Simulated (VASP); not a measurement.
A run of VASP 6.6.1 is set up as follows.

INCAR

```
SYSTEM = VBi2
ALGO = Normal
EDIFF = 1E-6
ENCUT = 500
GGA = PE
GGA_COMPAT = .FALSE.
ISIF = 2
ISMEAR = -1
ISPIN = 2
LASPH = .TRUE.
LCHARG = .FALSE.
LMAXMIX = 4
LORBIT = 11
LREAL = .FALSE.
LWAVE = .FALSE.
MAGMOM = 3 3 0 0 0 0
NBANDS = 56
NELM = 200
PREC = Accurate
SIGMA = 0.15
```

The input KPOINTS:

```
Automatic mesh
0
Gamma
  1 2 2
  0.5 0.5 0.5
```

POSCAR

```
VBi2
1.0
   -6.9450160000      0.0252200000      7.4415520000
    0.0307610000      3.6259730000      3.7641460000
   -3.7017710000      3.8118650000     -0.2166530000
V Bi
2 4
Direct
    0.2084435000      0.4962140000      0.5941300000
    0.7084435000      0.4962140000      0.5941300000
    0.4256850000      0.8091690000      1.0486060000
    0.5510705000      1.0385090000      1.2647620000
    0.9256850000      0.8091690000      1.0486060000
    1.0510705000      1.0385090000      1.2647620000
```

Potentials or basis: VASP PAW PBE potentials, release 64 (V_sv, Bi_d).

Run with:

```sh
$ cat potpaw_PBE.64/V_sv/POTCAR potpaw_PBE.64/Bi_d/POTCAR > POTCAR
$ mpirun -np 1 vasp_std > vasp.out
```

**Question.** Predict the net moment.

**Answer.** 6.98 μB per cell.

**Question.** Estimate the largest force.

**Answer.** 2.024 eV/Å.

Stress tensor (GPa, compression positive):
```
 5.45 -0.14 -1.58
-0.14  1.78  4.18
-1.58  4.18  0.29
```

Caveat: the k points lie up to 0.75 Å⁻¹ apart; forces of over 1 eV/Å act on the atoms, so gaps and moduli don't describe the material at rest.

Run time: the PBE single point behind this (6 atoms in its input) needed 3.6 min (wall time) on one MPI rank of Intel Xeon 8481C. The host was shared, so the time is rough.
